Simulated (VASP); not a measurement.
# HfO2: single point with r2SCAN

HfO2:

```
Hf O
1.0
     0.00000    2.51500    2.51500
     2.51500    0.00000    2.51500
     2.51500    2.51500    0.00000
Hf O
1 2
Direct
  0.00000 0.00000 0.00000
  0.25000 0.25000 0.25000
  0.75000 0.75000 0.75000
```

* Program: VASP 6.6.1
* Task: single point
* Functional: r2SCAN
* Potentials or basis: VASP PAW PBE potentials, release 64 (Hf_pv, O)
* Cutoff: 660 eV
* k mesh: 6 × 6 × 6
* Occupations: gaussian, width 0.1 eV
* Spin: no spin polarisation

The pressure is 0.3 GPa and the band gap on the k mesh is 4.37 eV.

Levels at points of the mesh, in eV from the valence-band top:
| k point | band 7 | band 8 | band 9 | band 10 | band 11 | band 12 | band 13 | band 14 | band 15 | band 16 |
| --- | --- | --- | --- | --- | --- | --- | --- | --- | --- | --- |
| (0.00, 0.00, 0.00) | -5.59 | -5.59 | -0.65 | -0.65 | -0.65 | 4.47 | 4.47 | 6.66 | 11.31 | 11.31 |
| (0.50, 0.00, 0.00) | -4.49 | -3.10 | -2.86 | -1.92 | -1.92 | 5.20 | 5.20 | 7.73 | 9.71 | 10.21 |
| (0.50, 0.50, 0.00) | -3.63 | -3.63 | -1.59 | -1.59 | 0.00 | 4.37 | 6.15 | 7.40 | 8.89 | 8.89 |

Run time: 76 s on 1 thread of Intel Xeon 8481C (shared host), peak memory 0.18 GiB.

Caveat: the PAW data sets were made with another functional, which shifts forces and pressure a little; spin-orbit coupling is left out, which moves the levels of the heavy elements. A k mesh can miss the band edges.
